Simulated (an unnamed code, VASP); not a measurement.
**C in VASP and in the unnamed code**

```xyz
2
Lattice="1.2077 0.6861 3.3373 -1.2483 0.6984 3.3496 -0.0096 -1.4347 3.3541" Properties=species:S:1:pos:R:3 pbc="T T T"
C    -0.0082   -0.0082    1.6467
C    -0.0420   -0.0420    8.3943
```

Change from the starting cell: equal xy, yz and zx shear strains of -1 %, PAW files.

Alike in both runs: task electric field gradients; functional PBEsol; k mesh 17 × 17 × 17; occupations fermi-dirac, width 0.03 eV; no spin polarisation.

|  | VASP | unnamed code |
| --- | --- | --- |
| version | VASP 6.6.1 | unnamed code |
| potentials or method | VASP PAW PBE potentials, release 64 (C) | PAW with the unnamed code's default frozen-core files, scalar-relativistic |
| plane-wave cutoff (eV) | 520 | 420 |
| valence electrons in the cell | 8 | 8 |

|  | VASP | unnamed code | unnamed code less VASP |
| --- | --- | --- | --- |
| pressure (GPa) | 1.9 | 1.2 | -0.69 |
| traceless stress, the component that is largest in VASP (GPa) | 4.70 | 4.68 | -0.018 |
| rms of the force components (eV/Å) | 0.511 | 0.513 | +0.0021 |
| size of Vzz on the site where it differs most (V/Å²) | 32.1 | 24.6 | -7.46 |

VASP's potentials were made for PBE, not for PBEsol. Atom by atom the forces differ by 0.003 eV/Å (rms over components). With one functional, cell and mesh, what is left measures potentials, basis and numerics.

Cost of the runs:

|  | VASP | unnamed code |
| --- | --- | --- |
| wall time | not given | 16 s |
| run on | 1 core | 1 thread |
| processor | Intel Xeon 8259CL | Intel Xeon 6975P-C (Granite Rapids) |
| launch command | `mpirun -np 1 vasp_std > vasp.out` | `dft run input.yaml --threads 1 --pin off --max-ram 3072MiB --backend cpu --events-out ev --progress --plain --runs-dir out` |

Each run was timed once on a host shared with other jobs, which can slow it. A time includes anything else that the run computed. The unnamed code was a development build.
